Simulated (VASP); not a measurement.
# CdF2 (Fm-3m) in VASP: a series of runs, part 2 of 3

VASP 6.6.1. Earlier steps stand in the parts before.

### 4 Relaxation of cell and atoms, revPBE

Input file INCAR:

```
SYSTEM = CdF2
PREC = Accurate
ENCUT = 600
EDIFF = 1E-7
ISMEAR = 0
SIGMA = 0.01
LREAL = .FALSE.
LASPH = .TRUE.
NELM = 120
ALGO = Normal
ISIF = 3
LWAVE = .FALSE.
LCHARG = .FALSE.
GGA = RE
IBRION = 2
NSW = 80
EDIFFG = -0.001
GGA_COMPAT = .FALSE.
NELMIN = 4
```

Input file KPOINTS:

```
Automatic mesh
0
G
  8 8 8
  0 0 0
```

Input file POSCAR:

```
CdF2
1.0
    0.0000000000      2.7406778771      2.7406778771
    2.7406778771      0.0000000000      2.7406778771
    2.7406778771      2.7406778771      0.0000000000
Cd F
1 2
Direct
    0.5000000000      0.5000000000      0.5000000000
    0.2500000000      0.2500000000      0.2500000000
    0.7500000000      0.7500000000      0.7500000000
```

Potentials or basis: VASP PAW PBE potentials, release 64 (Cd, F).

Started as:

```bash
$ cat potpaw_PBE.64/Cd/POTCAR potpaw_PBE.64/F/POTCAR > POTCAR
$ mpirun -np 1 vasp_std > vasp.out
```

OUTCAR:

```text
SYSTEM = CdF2
   PREC = Accurate
   ENCUT = 600
   EDIFF = 1E-7
   ISMEAR = 0
   LREAL = .FALSE.
   LASPH = .TRUE.
   NELM = 120
   ISIF = 3
   GGA = RE
   IBRION = 2
   NSW = 80
   EDIFFG = -0.001
   NELMIN = 4

 ion  position               nearest neighbor table
   1  0.500  0.500  0.500-   2 2.37   3 2.37   2 2.37   2 2.37   2 2.37   3 2.37   3 2.37   3 2.37

   2  0.250  0.250  0.250-   1 2.37   1 2.37   1 2.37   1 2.37
   3  0.750  0.750  0.750-   1 2.37   1 2.37   1 2.37   1 2.37

  LATTYP: Found a face centered cubic cell.
 ALAT       =     5.4813557542

  Lattice vectors:

 A1 = (   0.0000000000,   2.7406778771,   2.7406778771)
 A2 = (   2.7406778771,   0.0000000000,   2.7406778771)
 A3 = (   2.7406778771,   2.7406778771,   0.0000000000)

Analysis of symmetry for initial positions (statically):
=====================================================================
 Subroutine PRICEL returns:
 Original cell was already a primitive cell.

[... 171 lines left out ...]

  energy without entropy =      -10.05307085  energy(sigma->0) =      -10.05307085

------------------------ aborting loop because EDIFF is reached ----------------------------------------

  FORCE on cell =-STRESS in cart. coord.  units (eV):
  Direction    XX          YY          ZZ          XY          YZ          ZX
  --------------------------------------------------------------------------------------
  -------------------------------------------------------------------------------------
  Total        0.9423221      0.9423221      0.9423221      0.0000000      0.0000000      0.0000000
  in kB       36.6695831     36.6695831     36.6695831      0.0000000      0.0000000      0.0000000
  external PRESSURE =      36.6695831 kB  Pullay stress =       0.0000000 kB
[... 61 lines left out ...]
--------------------------------------- Ionic step        3  -------------------------------------------

 number of electron      26.0000016 magnetization

 Free energy of the ion-electron system (eV)
  ---------------------------------------------------
  ext. energy  EPLUGINS =         0.00000000
  ---------------------------------------------------
  free energy    TOTEN  =       -10.07177218 eV

  energy without entropy =      -10.07177218  energy(sigma->0) =      -10.07177218

 E-fermi :  -1.6551     XC(G=0):  -9.6169

 val. band max:       -1.8019404057   @ k =  -0.2500   0.5000   0.2500
 cond. band min:       1.0981621915   @ k =   0.0000   0.0000   0.0000
 fundamental gap:      2.9001025972
 Fermi energy:        -1.6551063644

 k-point     1 :       0.0000    0.0000    0.0000
  band No.  band energies     occupation
      1     -22.2165      2.00000
      2     -21.3600      2.00000
      3      -7.2280      2.00000
      4      -7.2280      2.00000
      5      -7.2280      2.00000
      6      -6.4047      2.00000
[... 457 lines left out ...]
      4      -6.8183      2.00000
      5      -6.4129      2.00000
      6      -6.4080      2.00000
[... 9 lines left out ...]
     16      10.5722      0.00000
     17      11.6229      0.00000

 [... further k-points ...]
[... 5 lines left out ...]
  --------------------------------------------------------------------------------------
  -------------------------------------------------------------------------------------
  Total        0.0009170      0.0009170      0.0009170      0.0000000      0.0000000      0.0000000
  in kB        0.0342689      0.0342689      0.0342689      0.0000000      0.0000000      0.0000000
  external PRESSURE =       0.0342689 kB  Pullay stress =       0.0000000 kB
[... 18 lines left out ...]
  FREE ENERGIE OF THE ION-ELECTRON SYSTEM (eV)
  ---------------------------------------------------
  free  energy   TOTEN  =       -10.0717721819 eV

  energy  without entropy=      -10.0717721819  energy(sigma->0) =      -10.07177218

 reached required accuracy - stopping structural energy minimisation
```

OSZICAR:

```text
N       E                     dE             d eps       ncg     rms          rms(c)
DAV:   1     0.224234807265E+03    0.22423E+03   -0.17002E+04   994   0.173E+03
[... 32 lines left out ...]
DAV:   3    -0.100718364526E+02    0.41695E-03   -0.10340E-03  1019   0.578E-01    0.134E-01
DAV:   4    -0.100717800781E+02    0.56374E-04   -0.14500E-04  1001   0.146E-01    0.944E-02
DAV:   5    -0.100717727585E+02    0.73196E-05   -0.29584E-05  1059   0.646E-02    0.113E-02
DAV:   6    -0.100717715517E+02    0.12068E-05   -0.57930E-06  1139   0.410E-02    0.216E-03
DAV:   7    -0.100717720230E+02   -0.47137E-06   -0.58564E-07  1033   0.823E-03    0.146E-03
DAV:   8    -0.100717722078E+02   -0.18474E-06   -0.10984E-07   829   0.535E-03    0.279E-04
DAV:   9    -0.100717721819E+02    0.25924E-07   -0.44800E-09   494   0.665E-04
   3 F= -.10071772E+02 E0= -.10071772E+02  d E =-.187013E-01
```

Run time: 52 s. Hardware: 1 thread of Intel Xeon 8481C, shared host; peak memory 0.2 GiB.

Results:

```
Free energy                           : -10.0718 eV
Relaxed volume                        : 14.29 Å³/atom
Relaxed cell                          : a = 3.928 Å, b = 3.928 Å, c = 3.928 Å, α = 60.00°, β = 60.00°, γ = 60.00°
Space group after relaxing (to 0.1 Å) : Fm-3m (No. 225)
Energy gained by relaxing             : 6.2 meV/atom
Ionic steps                           : 3
Pressure after relaxing               : 0.0 GPa
Band gap on the k mesh                : 2.90 eV (least direct gap 3.50 eV)
```

Step by step:
```
step  energy change (eV)  largest force (eV/Å)  pressure (GPa)  volume (Å³)
   1              0.0000                0.0000            3.67        41.17
   2             -0.0185                0.0000           -0.38        43.07
   3             -0.0187                0.0000            0.00        42.87
```

Final structure:
```xyz
3
Lattice="0.0000 2.7779 2.7779 2.7779 0.0000 2.7779 2.7779 2.7779 0.0000" Properties=species:S:1:pos:R:3 pbc="T T T"
Cd    2.7779    2.7779    2.7779
F     1.3889    1.3889    1.3889
F     4.1668    4.1668    4.1668
```

Caveat: the PAW data sets were made with another functional, which shifts forces and pressure a little. A k mesh can miss the band edges.

### 5 Single point, PBE, collinear spin

Input file INCAR:

```
ALGO = Normal
EDIFF = 1E-6
ENCUT = 600
GGA = PE
GGA_COMPAT = F
ISIF = 2
ISMEAR = 0
ISPIN = 2
LASPH = T
LCHARG = F
LORBIT = 11
LREAL = F
LWAVE = F
MAGMOM = 3 1 2
NBANDS = 24
NELM = 200
PREC = Accurate
SIGMA = 0.02
```

Input file KPOINTS:

```
k-points
0
Gamma
  8 8 8
```

POSCAR is that of step 4.

Potentials or basis: VASP PAW PBE potentials, release 64 (Cd, F).

Started as:

```bash
$ cat potpaw_PBE.64/Cd/POTCAR potpaw_PBE.64/F/POTCAR > POTCAR
$ mpirun -np 1 vasp_std > vasp.out
```

OUTCAR:

```text
EDIFF = 1E-6
   ENCUT = 600
   GGA = PE
   ISIF = 2
   ISMEAR = 0
   ISPIN = 2
   LASPH = T
   LORBIT = 11
   LREAL = F
   NELM = 200
   PREC = Accurate

 ion  position               nearest neighbor table
   1  0.500  0.500  0.500-   2 2.37   3 2.37   2 2.37   2 2.37   2 2.37   3 2.37   3 2.37   3 2.37

   2  0.250  0.250  0.250-   1 2.37   1 2.37   1 2.37   1 2.37
   3  0.750  0.750  0.750-   1 2.37   1 2.37   1 2.37   1 2.37

  LATTYP: Found a face centered cubic cell.
 ALAT       =     5.4813557542

  Lattice vectors:

 A1 = (   0.0000000000,   2.7406778771,   2.7406778771)
 A2 = (   2.7406778771,   0.0000000000,   2.7406778771)
 A3 = (   2.7406778771,   2.7406778771,   0.0000000000)

Analysis of symmetry for initial positions (statically):
=====================================================================
 Subroutine PRICEL returns:
 Original cell was already a primitive cell.

 Routine SETGRP: Setting up the symmetry group for a
 face centered cubic supercell.

 Subroutine GETGRP returns: Found 48 space group operations
 (whereof 48 operations were pure point group operations)
 out of a pool of 48 trial point group operations.

The static configuration has the point symmetry O_h .

Analysis of symmetry for dynamics (positions and initial velocities):
=====================================================================
 Subroutine PRICEL returns:
 Original cell was already a primitive cell.

 Routine SETGRP: Setting up the symmetry group for a
 face centered cubic supercell.

 Subroutine GETGRP returns: Found 48 space group operations
 (whereof 48 operations were pure point group operations)
 out of a pool of 48 trial point group operations.

The dynamic configuration has the point symmetry O_h .

Analysis of structural, dynamic, and magnetic symmetry:
=====================================================================
 Subroutine PRICEL returns:
 Original cell was already a primitive cell.

 Routine SETGRP: Setting up the symmetry group for a
 face centered cubic supercell.

 Subroutine GETGRP returns: Found 24 space group operations
 (whereof 24 operations were pure point group operations)
 out of a pool of 48 trial point group operations.

The overall configuration has the point symmetry T_d .

 Subroutine INISYM returns: Found 24 space group operations
 (whereof 24 operations are pure point group operations),
 and found     1 'primitive' translations

----------------------------------------------------------------------------------------

                                     Primitive cell

  volume of cell :      41.1722

  direct lattice vectors                    reciprocal lattice vectors
     0.000000000  2.740677877  2.740677877    -0.182436617  0.182436617  0.182436617
     2.740677877  0.000000000  2.740677877     0.182436617 -0.182436617  0.182436617
     2.740677877  2.740677877  0.000000000     0.182436617  0.182436617 -0.182436617

  length of vectors
     3.875903824  3.875903824  3.875903824     0.315989490  0.315989490  0.315989490

  position of ions in fractional coordinates (direct lattice)
     0.500000000  0.500000000  0.500000000
     0.250000000  0.250000000  0.250000000
     0.750000000  0.750000000  0.750000000

  ion indices of the primitive-cell ions
[... 72 lines left out ...]
   LSORBIT =      F    spin-orbit coupling
   LASPH  =      T    aspherical Exc in radial PAW
   ENCUT  =  600.0 eV  44.10 Ry    6.64 a.u.   7.74  7.74  7.74*2*pi/ulx,y,z
   NELM   =    200;   NELMIN=  2; NELMDL= -5     # of ELM steps
   EDIFF  = 0.1E-05   stopping-criterion for ELM
   LREAL  =      F    real-space projection
   EDIFFG = 0.1E-04   stopping-criterion for IOM
   NSW    =      0    number of steps for IOM
   IBRION =     -1    ionic relax: 0-MD 1-quasi-New 2-CG
   NFREE  =      0    steps in history (QN), initial steepest desc. (CG)
   ISIF   =      2    stress and relaxation
   ISYM   =      2    0-nonsym 1-usesym 2-fastsym
   POTIM  = 0.5000    time-step for ionic-motion
   TEBEG  =    0.0;   TEEND  =   0.0 temperature during run
   PSTRESS=    0.0 pullay stress
   NELECT =      26.0000    total number of electrons
   NUPDOWN=      -1.0000    fix difference up-down
   EMIN   =  10.00;   EMAX   =-10.00  energy-range for DOS
   EFERMI =   0.00;   METHOD = LEGACY
   ISMEAR =     0;   SIGMA  =   0.02  broadening in eV -4-tet -1-fermi 0-gaus
   EFERMI_NEDOS =   21; number of points for ismear=-14 and -15
   IALGO  =     38    algorithm
   IMIX   =      4    mixing-type and parameters
     AMIX     =   0.40;   BMIX     =  1.00
     AMIX_MAG =   1.60;   BMIX_MAG =  1.00
  volume/ion in A,a.u.               =      13.72        92.61
  Fermi-wavevector in a.u.,A,eV,Ry     =   1.404531  2.654178 26.840308  1.972707
  Thomas-Fermi vector in A             =   2.527083
   LORBIT       =     11    0 simple, 1 ext, 2 COOP (PROOUT), +10 PAW based schemes
   GGA     = PE    functional components
   LHFCALC =     F    Hartree Fock is set to
   AEXX    =    0.0000 exact exchange contribution
   IVDW    =     0    specifies the selected vdW correction
   LEPSILON=     F    determine dielectric tensor
   LRPA    =     F    only Hartree local field effects (RPA)
 spin polarized calculation
 Gauss-broadening in eV      SIGMA  =   0.02
  energy-cutoff  :      600.00
  volume of cell :       41.17
 maximum number of plane-waves:      1387
   NGX = 15   NGY = 15   NGZ = 15

 number of electron      25.9999991 magnetization       0.0002962

 number of electron      25.9999991 magnetization      -0.0000163

 Free energy of the ion-electron system (eV)
  ---------------------------------------------------
  ext. energy  EPLUGINS =         0.00000000
  ---------------------------------------------------
  free energy    TOTEN  =       -10.90849445 eV

  energy without entropy =      -10.90849445  energy(sigma->0) =      -10.90849445

 E-fermi :  -1.5405     XC(G=0): -10.1348

 val. band max:       -1.6871540523   @ k =  -0.2500   0.5000   0.2500
 cond. band min:       1.2001924808   @ k =   0.0000   0.0000   0.0000
 fundamental gap:      2.8873465331
 Fermi energy:        -1.5405482649

 spin component 1

 k-point     1 :       0.0000    0.0000    0.0000
  band No.  band energies     occupation
      1     -22.2205      1.00000
      2     -21.2517      1.00000
      3      -7.1667      1.00000
      4      -7.1667      1.00000
      5      -7.1667      1.00000
      6      -6.1714      1.00000
[... 637 lines left out ...]
     23      20.8903      0.00000
     24      24.6722      0.00000

 [... further k-points ...]

 spin component 2

 k-point     1 :       0.0000    0.0000    0.0000
  band No.  band energies     occupation
      1     -22.2205      1.00000
      2     -21.2517      1.00000
      3      -7.1667      1.00000
      4      -7.1667      1.00000
      5      -7.1667      1.00000
      6      -6.1715      1.00000
[... 637 lines left out ...]
     23      20.8903      0.00000
     24      24.6723      0.00000

 [... further k-points ...]

------------------------ aborting loop because EDIFF is reached ----------------------------------------

  FORCE on cell =-STRESS in cart. coord.  units (eV):
  Direction    XX          YY          ZZ          XY          YZ          ZX
  --------------------------------------------------------------------------------------
  -------------------------------------------------------------------------------------
  Total        0.0930947      0.0930947      0.0930947      0.0000000     -0.0000000      0.0000000
  in kB        3.6226928      3.6226928      3.6226928      0.0000000     -0.0000000      0.0000000
  external PRESSURE =       3.6226928 kB  Pullay stress =       0.0000000 kB

 VOLUME and BASIS-vectors are now :
 -----------------------------------------------------------------------------
  energy-cutoff  :      600.00
  volume of cell :       41.17
      direct lattice vectors                 reciprocal lattice vectors
     0.000000000  2.740677877  2.740677877    -0.182436617  0.182436617  0.182436617
     2.740677877  0.000000000  2.740677877     0.182436617 -0.182436617  0.182436617
     2.740677877  2.740677877  0.000000000     0.182436617  0.182436617 -0.182436617

 POSITION                                       TOTAL-FORCE (eV/Angst)
 -----------------------------------------------------------------------------------
      2.74068      2.74068      2.74068        -0.000000     -0.000000     -0.000000
      1.37034      1.37034      1.37034         0.000000      0.000000      0.000000
      4.11102      4.11102      4.11102         0.000000      0.000000      0.000000
 -----------------------------------------------------------------------------------
    total drift:                               -0.000000     -0.000000     -0.000000

  FREE ENERGIE OF THE ION-ELECTRON SYSTEM (eV)
  ---------------------------------------------------
  free  energy   TOTEN  =       -10.9084944463 eV

  energy  without entropy=      -10.9084944463  energy(sigma->0) =      -10.90849445

 total charge

# of ion       s       p       d       tot
------------------------------------------
    1        0.223   0.177   9.680  10.080
    2        1.735   4.332   0.000   6.067
    3        1.735   4.332   0.000   6.067
--------------------------------------------------
tot          3.692   8.842   9.680  22.214

 magnetization (x)

# of ion       s       p       d       tot
------------------------------------------
    1        0.000   0.000  -0.000  -0.000
    2       -0.000  -0.000   0.000  -0.000
    3       -0.000  -0.000   0.000  -0.000
--------------------------------------------------
tot         -0.000  -0.000  -0.000  -0.000
```

stdout:

```text
POSCAR found type information on POSCAR CdF
 POSCAR found :  2 types and       3 ions
 scaLAPACK will be used
 LDA part: xc-table for (Slater+PW92), standard interpolation
 POSCAR, INCAR and KPOINTS ok, starting setup
 FFT: planning ... GRIDC
 FFT: planning ... GRID_SOFT
 FFT: planning ... GRID
 WAVECAR not read
 entering main loop
```

Wall time 32 s (1 thread of Intel Xeon 8481C, shared host); peak memory 0.23 GiB.

Results:

```
Free energy                                           : -10.9085 eV
Pressure                                              : 0.4 GPa
Band gap on the k mesh                                : 2.89 eV (least direct gap 3.45 eV)
Net moment                                            : 0.00 μB per cell
Valence electrons inside the program's atomic spheres : Cd 10.08; F 6.07
```

Levels at points of the mesh, in eV from the valence-band top:
Spin up:
```tsv
k point	band 10	band 11	band 12	band 13	band 14	band 15	band 16	band 17
(0.00, 0.00, 0.00)	-0.85	-0.56	-0.56	-0.56	2.89	12.45	12.45	12.45
(0.50, 0.00, 0.00)	-1.65	-1.65	-0.43	-0.43	6.79	8.98	14.05	14.05
(0.50, 0.50, 0.00)	-2.69	-0.41	-0.08	-0.08	7.58	9.37	11.81	13.82
```
Spin down:
```csv
k point,band 10,band 11,band 12,band 13,band 14,band 15,band 16,band 17
"(0.00, 0.00, 0.00)",-0.85,-0.56,-0.56,-0.56,2.89,12.45,12.45,12.45
"(0.50, 0.00, 0.00)",-1.65,-1.65,-0.43,-0.43,6.79,8.98,14.05,14.05
"(0.50, 0.50, 0.00)",-2.69,-0.41,-0.08,-0.08,7.58,9.37,11.81,13.82
```

A k mesh can miss the band edges.

(Continued in part 3 of 3.)
